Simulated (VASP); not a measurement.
# Tl (P6_3/mmc) in VASP: single point with r2SCAN

Aim: the single point of Tl with r2SCAN.

All numbers are computed with VASP 6.6.1; they aren't measurements. Logs are shortened: lines on timing, memory, paths and dates and some standing lists are left out, and cuts for length are marked.

**1. The cell of the first run**

It takes space group P6_3/mmc (No. 194, hexagonal). Conventional cell: a = 3.482 Å, b = 3.482 Å, c = 5.675 Å, α = 90.00°, β = 90.00°, γ = 120.00°. Within 4.6 Å of Tl (site symmetry -6m2) lie 12 Tl at 3.48 Å.

**2. Single point, r2SCAN**

Contents of POSCAR:

```
Tl
1.0
    3.4816797003      0.0000000000      0.0000000000
   -1.7408398502      3.0152230683      0.0000000000
    0.0000000000      0.0000000000      5.6749542144
Tl
2
Direct
    0.3333333333      0.6666666667      0.2500000000
    0.6666666667      0.3333333333      0.7500000000
```

Contents of INCAR.step1:

```
SYSTEM = Tl
PREC = Accurate
ENCUT = 550
ISMEAR = 1
SIGMA = 0.05
LREAL = .FALSE.
LASPH = .TRUE.
NELM = 120
NBANDS = 20
GGA = PE
ALGO = Normal
EDIFF = 1E-5
LWAVE = .TRUE.
LCHARG = .FALSE.
GGA_COMPAT = .FALSE.
```

Contents of INCAR.step2:

```
SYSTEM = Tl
PREC = Accurate
ENCUT = 550
EDIFF = 1E-6
ISMEAR = 1
SIGMA = 0.05
LREAL = .FALSE.
LASPH = .TRUE.
NELM = 120
ALGO = Normal
ISIF = 2
LWAVE = .FALSE.
LCHARG = .FALSE.
METAGGA = R2SCAN
LMIXTAU = .TRUE.
NBANDS = 20
ISTART = 1
GGA_COMPAT = .FALSE.
```

Contents of KPOINTS:

```
regular mesh
0
G
  8 8 5
  0 0 0
```

Potentials or basis: VASP PAW PBE potentials, release 64 (Tl_d).

Command:

```console
> cat potpaw_PBE.64/Tl_d/POTCAR > POTCAR
> cp INCAR.step1 INCAR
> mpirun -np 1 vasp_std > vasp.out
> cp INCAR.step2 INCAR
> mpirun -np 1 vasp_std > vasp.out
```

OUTCAR:

```text
SYSTEM = Tl
   PREC = Accurate
   ENCUT = 550
   EDIFF = 1E-6
   ISMEAR = 1
   LREAL = .FALSE.
   LASPH = .TRUE.
   NELM = 120
   ISIF = 2
   METAGGA = R2SCAN
   ISTART = 1

 ion  position               nearest neighbor table
   1  0.333  0.667  0.250-   2 3.48   2 3.48   2 3.48   2 3.48   2 3.48   2 3.48
   2  0.667  0.333  0.750-   1 3.48   1 3.48   1 3.48   1 3.48   1 3.48   1 3.48

  LATTYP: Found a hexagonal cell.
 ALAT       =     3.4816797003
 C/A-ratio  =     1.6299472389

  Lattice vectors:

 A1 = (   3.4816797003,   0.0000000000,   0.0000000000)
 A2 = (  -1.7408398502,   3.0152230683,   0.0000000000)
 A3 = (   0.0000000000,   0.0000000000,   5.6749542144)

Analysis of symmetry for initial positions (statically):
=====================================================================
 Subroutine PRICEL returns:
 Original cell was already a primitive cell.

 Routine SETGRP: Setting up the symmetry group for a
 hexagonal supercell.

 Subroutine GETGRP returns: Found 24 space group operations
 (whereof 12 operations were pure point group operations)
 out of a pool of 24 trial point group operations.

The static configuration has the point symmetry D_3d.
 The point group associated with its full space group is D_6h.

Analysis of symmetry for dynamics (positions and initial velocities):
=====================================================================
 Subroutine PRICEL returns:
 Original cell was already a primitive cell.

 Routine SETGRP: Setting up the symmetry group for a
 hexagonal supercell.

 Subroutine GETGRP returns: Found 24 space group operations
 (whereof 12 operations were pure point group operations)
 out of a pool of 24 trial point group operations.

The dynamic configuration has the point symmetry D_3d.
 The point group associated with its full space group is D_6h.

 Subroutine INISYM returns: Found 24 space group operations
 (whereof 12 operations are pure point group operations),
 and found     1 'primitive' translations

----------------------------------------------------------------------------------------

                                     Primitive cell

  volume of cell :      59.5759

  direct lattice vectors                    reciprocal lattice vectors
     3.481679700  0.000000000  0.000000000     0.287217690  0.165825211  0.000000000
    -1.740839850  3.015223068  0.000000000     0.000000000  0.331650421  0.000000000
     0.000000000  0.000000000  5.674954214     0.000000000  0.000000000  0.176212875

  length of vectors
     3.481679700  3.481679700  5.674954214     0.331650421  0.331650421  0.176212875

  position of ions in fractional coordinates (direct lattice)
     0.333333333  0.666666667  0.250000000
     0.666666667  0.333333333  0.750000000

  ion indices of the primitive-cell ions
   primitive index   ion index
                 1           1
                 2           2

----------------------------------------------------------------------------------------

 KPOINTS: regular mesh

Automatic generation of k-mesh.
 Grid dimensions read from file:
 generate k-points for:    8    8    5

 Generating k-lattice:

  Cartesian coordinates                     Fractional coordinates (reciprocal lattice)
     0.035902211  0.020728151  0.000000000     0.125000000  0.000000000  0.000000000
     0.000000000  0.041456303  0.000000000     0.000000000  0.125000000  0.000000000
     0.000000000  0.000000000  0.035242575     0.000000000  0.000000000  0.200000000

  Length of vectors
     0.041456303  0.041456303  0.035242575

  Shift w.r.t. Gamma in fractional coordinates (k-lattice)
     0.000000000  0.000000000  0.000000000

 Subroutine IBZKPT returns following result:
 ===========================================

 Found     30 irreducible k-points:

 Following reciprocal coordinates:
            Coordinates               Weight
  0.000000  0.000000  0.000000      1.000000
  0.125000  0.000000  0.000000      6.000000
  0.250000  0.000000  0.000000      6.000000
  0.375000  0.000000  0.000000      6.000000
  0.500000  0.000000  0.000000      3.000000
  0.125000  0.125000  0.000000      6.000000
[... 16 lines left out ...]
  0.250000  0.000000  0.400000     12.000000
  0.375000  0.000000  0.400000     12.000000
 [... further k-points ...]
   k-points           NKPTS =     30   k-points in BZ     NKDIM =     30   number of bands    NBANDS=     20
   number of dos      NEDOS =    301   number of ions     NIONS =      2
   total plane-waves  NPLWV =  37632
   dimension x,y,z NGX =    28 NGY =   28 NGZ =   48
   dimension x,y,z NGXF=    56 NGYF=   56 NGZF=   96
   ions per type =               2
   NGX,Y,Z   is equivalent  to a cutoff of  13.37, 13.37, 14.06 a.u.
   NGXF,Y,Z  is equivalent  to a cutoff of  26.74, 26.74, 28.12 a.u.
 SYSTEM =  Tl
   PREC   = accura    normal or accurate (medium, high low for compatibility)
   ISTART =      1    job   : 0-new  1-cont  2-samecut
   ICHARG =      0    charge: 1-file 2-atom 10-const
   ISPIN  =      1    spin polarized calculation?
   LNONCOLLINEAR =      F non collinear calculations
   LSORBIT =      F    spin-orbit coupling
   LASPH  =      T    aspherical Exc in radial PAW
   ENCUT  =  550.0 eV  40.42 Ry    6.36 a.u.   6.66  6.66 10.85*2*pi/ulx,y,z
   NELM   =    120;   NELMIN=  2; NELMDL=  0     # of ELM steps
   EDIFF  = 0.1E-05   stopping-criterion for ELM
   LREAL  =      F    real-space projection
   EDIFFG = 0.1E-04   stopping-criterion for IOM
   NSW    =      0    number of steps for IOM
   IBRION =     -1    ionic relax: 0-MD 1-quasi-New 2-CG
   NFREE  =      0    steps in history (QN), initial steepest desc. (CG)
   ISIF   =      2    stress and relaxation
   ISYM   =      2    0-nonsym 1-usesym 2-fastsym
   POTIM  = 0.5000    time-step for ionic-motion
   TEBEG  =    0.0;   TEEND  =   0.0 temperature during run
   PSTRESS=    0.0 pullay stress
   NELECT =      26.0000    total number of electrons
   NUPDOWN=      -1.0000    fix difference up-down
   EMIN   =  10.00;   EMAX   =-10.00  energy-range for DOS
   EFERMI =   0.00;   METHOD = LEGACY
   ISMEAR =     1;   SIGMA  =   0.05  broadening in eV -4-tet -1-fermi 0-gaus
   EFERMI_NEDOS =   21; number of points for ismear=-14 and -15
   IALGO  =     38    algorithm
   IMIX   =      4    mixing-type and parameters
     AMIX     =   0.40;   BMIX     =  1.00
     AMIX_MAG =   1.60;   BMIX_MAG =  1.00
  volume/ion in A,a.u.               =      29.79       201.02
  Fermi-wavevector in a.u.,A,eV,Ry     =   1.241774  2.346612 20.980205  1.542002
  Thomas-Fermi vector in A             =   2.376157
   LORBIT       =      0    0 simple, 1 ext, 2 COOP (PROOUT), +10 PAW based schemes
   METAGGA = R2SCAN    functional components
   LHFCALC =     F    Hartree Fock is set to
   AEXX    =    0.0000 exact exchange contribution
   IVDW    =     0    specifies the selected vdW correction
   LEPSILON=     F    determine dielectric tensor
   LRPA    =     F    only Hartree local field effects (RPA)
 non-spin polarized calculation
 Methfessel and Paxton  Order N= 1 SIGMA  =   0.05
  energy-cutoff  :      550.00
  volume of cell :       59.58
 maximum number of plane-waves:      1768
 NGX is ok and might be reduce to    28

 number of electron      26.0000000 magnetization

 Free energy of the ion-electron system (eV)
  ---------------------------------------------------
  ext. energy  EPLUGINS =         0.00000000
  ---------------------------------------------------
  free energy    TOTEN  =      -106.32788558 eV

  energy without entropy =     -106.32830209  energy(sigma->0) =     -106.32802442

 E-fermi :   6.2418     XC(G=0): -10.5918

 val. band max:        6.1840115874   @ k =   0.2500   0.2500   0.4000
 cond. band min:       6.2634761635   @ k =   0.3750   0.0000   0.4000
 fundamental gap:      0.0794645762
 Fermi energy:         6.2418208866

 k-point     1 :       0.0000    0.0000    0.0000
  band No.  band energies     occupation
      1      -6.1610      2.00000
      2      -5.9845      2.00000
      3      -5.9709      2.00000
      4      -5.9709      2.00000
      5      -5.9255      2.00000
      6      -5.9255      2.00000
[... 12 lines left out ...]
     19      17.0985      0.00000
     20      17.5076      0.00000

 k-point     2 :       0.1250    0.0000    0.0000
  band No.  band energies     occupation
      1      -6.1261      2.00000
      2      -6.0165      2.00000
      3      -5.9386      2.00000
      4      -5.9075      2.00000
      5      -5.8993      2.00000
      6      -5.8658      2.00000
[... 12 lines left out ...]
     19      16.9780      0.00000
     20      18.5233      0.00000

 k-point     3 :       0.2500    0.0000    0.0000
  band No.  band energies     occupation
      1      -6.1816      2.00000
      2      -6.0096      2.00000
      3      -5.9639      2.00000
      4      -5.9051      2.00000
      5      -5.9011      2.00000
      6      -5.7630      2.00000
[... 12 lines left out ...]
     19      15.7309      0.00000
     20      17.5669      0.00000

 k-point     4 :       0.3750    0.0000    0.0000
  band No.  band energies     occupation
      1      -6.2666      2.00000
      2      -6.0839      2.00000
      3      -6.0688      2.00000
      4      -5.9564      2.00000
      5      -5.8048      2.00000
      6      -5.7687      2.00000
[... 12 lines left out ...]
     19      14.9197      0.00000
     20      16.7128      0.00000

 k-point     5 :       0.5000    0.0000    0.0000
  band No.  band energies     occupation
      1      -6.3017      2.00000
      2      -6.1352      2.00000
      3      -6.0964      2.00000
      4      -5.9764      2.00000
      5      -5.7957      2.00000
      6      -5.7683      2.00000
[... 12 lines left out ...]
     19      14.7324      0.00000
     20      16.4140      0.00000
[... 353 lines left out ...]
      6      -5.9768      2.00000
[... 12 lines left out ...]
     19      17.2416      0.00000
     20      17.3764      0.00000

 k-point    22 :       0.1250    0.0000    0.4000
  band No.  band energies     occupation
      1      -6.0714      2.00000
      2      -6.0253      2.00000
      3      -5.9870      2.00000
      4      -5.9694      2.00000
      5      -5.9452      2.00000
      6      -5.9192      2.00000
[... 12 lines left out ...]
     19      16.4330      0.00000
     20      16.9613      0.00000

 k-point    23 :       0.2500    0.0000    0.4000
  band No.  band energies     occupation
      1      -6.1326      2.00000
      2      -6.0753      2.00000
      3      -6.0114      2.00000
      4      -5.9441      2.00000
      5      -5.8427      2.00000
      6      -5.7842      2.00000
[... 12 lines left out ...]
     19      15.5719      0.00000
     20      16.2102      0.00000

 k-point    24 :       0.3750    0.0000    0.4000
  band No.  band energies     occupation
      1      -6.1952      2.00000
      2      -6.1289      2.00000
      3      -6.1136      2.00000
      4      -6.0260      2.00000
      5      -5.8167      2.00000
      6      -5.6894      2.00000
[... 12 lines left out ...]
     19      15.1065      0.00000
     20      15.6733      0.00000

 [... further k-points ...]
[... 5 lines left out ...]
  --------------------------------------------------------------------------------------
  -------------------------------------------------------------------------------------
  Total        0.1929306      0.1929306      0.1802559     -0.0000000     -0.0000000      0.0000000
  in kB        5.1884910      5.1884910      4.8476294     -0.0000000     -0.0000000      0.0000000
  external PRESSURE =       5.0748705 kB  Pullay stress =       0.0000000 kB

 VOLUME and BASIS-vectors are now :
 -----------------------------------------------------------------------------
  energy-cutoff  :      550.00
  volume of cell :       59.58
      direct lattice vectors                 reciprocal lattice vectors
     3.481679700  0.000000000  0.000000000     0.287217690  0.165825211  0.000000000
    -1.740839850  3.015223068  0.000000000     0.000000000  0.331650421  0.000000000
     0.000000000  0.000000000  5.674954214     0.000000000  0.000000000  0.176212875

 POSITION                                       TOTAL-FORCE (eV/Angst)
 -----------------------------------------------------------------------------------
     -0.00000      2.01015      1.41874         0.000000     -0.000000      0.000000
      1.74084      1.00507      4.25622        -0.000000      0.000000      0.000000
 -----------------------------------------------------------------------------------
    total drift:                               -0.000000      0.000000      0.000000

  FREE ENERGIE OF THE ION-ELECTRON SYSTEM (eV)
  ---------------------------------------------------
  free  energy   TOTEN  =      -106.3278855845 eV

  energy  without entropy=     -106.3283020884  energy(sigma->0) =     -106.32802442
```

It took 1.9 min on 1 thread of Intel Xeon 8481C, shared host; peak memory 0.21 GiB.

What came out:

| Property | Result |
| --- | --- |
| Free energy | -106.3279 eV |
| Pressure | 0.5 GPa |
| Band gap on the k mesh | zero (bands 13 and 14 overlap by 3.66 eV) |

Levels at points of the mesh, in eV from the Fermi level:
```csv
k point,band 11,band 12,band 13,band 14,band 15,band 16
"(0.00, 0.00, 0.00)",-10.29,-5.69,-2.91,8.06,8.06,10.06
"(0.50, 0.00, 0.00)",-6.07,-4.92,-0.98,0.29,1.27,3.77
```

Caveat: the PAW data sets were made with another functional, which shifts forces and pressure a little; spin-orbit coupling is left out, which moves the levels of the heavy elements.

The gap in the log of VASP goes by the Fermi energy; the results here count the filled bands.